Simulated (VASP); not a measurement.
A run of VASP 6.6.1 is set up as follows.

The input INCAR:

```
PREC     = Accurate       # precision mode
ENCUT    = 600            # plane-wave cutoff, eV
EDIFF    = 1E-6           # SCF threshold, eV
ISMEAR   = -1             # smearing method
SIGMA    = 0.1            # smearing width, eV
LREAL    = False          # projectors in reciprocal space
LASPH    = True           # aspherical terms in the spheres
NELM     = 200            # most SCF steps
ALGO     = Normal         # electronic algorithm
ISIF     = 2              # what is computed and relaxed
LWAVE    = False          # write WAVECAR
LCHARG   = False          # write CHGCAR
ISPIN    = 2              # spin polarisation
MAGMOM   = 3.9            # initial moments
LORBIT   = 11             # projections on sites
LMAXMIX  = 6              # l up to which the mixer works
GGA      = PS             # functional
NBANDS   = 17             # bands
GGA_COMPAT= False
```

KPOINTS

```
regular mesh
0
Gamma
  7 7 7
```

The input POSCAR:

```
Nd
1.0
   -1.8727771712      1.8727771712      1.8727771712
    1.8727771712     -1.8727771712      1.8727771712
    1.8727771712      1.8727771712     -1.8727771712
Nd
1
Direct
   -0.0154844321     -0.0060160276     -0.0020145611
```

Potentials or basis: VASP PAW PBE potentials, release 64 (Nd).

Run with:

```bash
$ cat potpaw_PBE.64/Nd/POTCAR > POTCAR
$ mpirun -np 1 vasp_std > vasp.out
```

Problem. What does it give for the net moment?

Solution. 4.08 μB per cell.

Problem. Estimate the pressure.

Solution. 1.2 GPa.

Problem. Estimate the site moments.

Solution. Nd +3.35 μB.

Caveat: the magnetic or orbital state may not be the lowest; the PAW data sets were made with another functional, which shifts forces and pressure a little. The state reached can hang on the start; a lower one may exist.

Cost: the PBEsol single point behind this needed 40 s of wall time on one MPI rank of Intel Xeon 8481C. The host was shared, so the time is rough.
